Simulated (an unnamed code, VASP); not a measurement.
# ZnS: VASP beside the unnamed code

INCAR

```
PREC     = Accurate       # precision mode
ENCUT    = 520            # plane-wave cutoff, eV
EDIFF    = 1E-6           # SCF threshold, eV
ISMEAR   = 0              # smearing method
SIGMA    = 0.02           # smearing width, eV
LREAL    = F              # projectors in reciprocal space
LASPH    = T              # aspherical terms in the spheres
NELM     = 60             # most SCF steps
ALGO     = Normal         # electronic algorithm
ISIF     = 2              # what is computed and relaxed
LWAVE    = F              # write WAVECAR
LCHARG   = T              # write CHGCAR
GGA      = PE             # functional
LELF     = T              # ELF
LVHAR    = T            
NBANDS   = 26             # bands
```

KPOINTS

```
Automatic mesh
0
Gamma
  9 9 6
```

Contents of POSCAR:

```
ZnS
1.0
    3.8715936622      0.0000000000      0.0000000000
   -1.9357968311      3.3528984646      0.0000000000
    0.0000000000      0.0000000000      6.5201406000
Zn S
2 2
Direct
    0.3333333333      0.6666666667     -0.0240615977
    0.6666666667      0.3333333333      0.4759384023
    0.3333333333      0.6666666667      0.4090615977
    0.6666666667      0.3333333333      0.9090615977
```

Input for the unnamed code:

```yaml
crystal:
  lattice:
    - [3.8715936622, 0.0, 0.0]
    - [-1.9357968311, 3.3528984646, 0.0]
    - [0.0, 0.0, 6.5201406]
  atoms:
    - { symbol: Zn, position: [0.3333333333, 0.6666666667, -0.0240615977] }
    - { symbol: Zn, position: [0.6666666667, 0.3333333333, 0.4759384023] }
    - { symbol: S, position: [0.3333333333, 0.6666666667, 0.4090615977] }
    - { symbol: S, position: [0.6666666667, 0.3333333333, 0.9090615977] }
basis:
  ecutwfc: 420
kpoints:
  mp_grid: { grid: [9, 9, 6] }
hamiltonian:
  xc: pbe
scf:
  occupations: { method: gaussian, width: 0.02 }
output:
  forces: true
  stress: true
  eigenvalues: true
  populations: true
```

Alike in both runs: task single point; functional PBE; k mesh 9 × 9 × 6; occupations gaussian, width 0.02 eV; no spin polarisation.

|  | VASP | unnamed code |
| --- | --- | --- |
| version | VASP 6.6.1 | unnamed code |
| potentials or method | VASP PAW PBE potentials, release 64 (Zn, S) | scalar-relativistic, plane waves, PAW |
| plane-wave cutoff (eV) | 520 | 420 |
| valence electrons in the cell | 36 | 36 |

The unnamed code gave:

* gap on the k mesh at the Fermi level (eV): 2.15
* least direct gap on the mesh (eV): 2.15
* pressure (GPa): 0.4
* traceless stress, the component that is largest in VASP (GPa): -3.05
* rms of the force components (eV/Å): 0.348

Estimate VASP's values.

gap on the k mesh at the Fermi level (eV): 2.16; least direct gap on the mesh (eV): 2.16; pressure (GPa): 0.5; traceless stress, the component that is largest in VASP (GPa): -3.16; rms of the force components (eV/Å): 0.353.

Atom by atom the forces differ by 0.005 eV/Å (rms over components). With one functional, cell and mesh, what is left measures potentials, basis and numerics.

Cost of the runs:

|  | VASP | unnamed code |
| --- | --- | --- |
| wall time | not given | 12 s |
| run on | 1 core | 1 thread |
| processor | AMD EPYC 7R43 (Zen 3) | not recorded |
| launch command | `mpirun -np 1 vasp_std > vasp.out` | `dft run input.yaml --threads 1 --pin off --max-ram 1331MiB --backend cpu --events-out ev --progress --plain --runs-dir out` |

Each run was timed once on a host shared with other jobs, which can slow it. A run may also have computed things that aren't shown. The unnamed code was a development build.
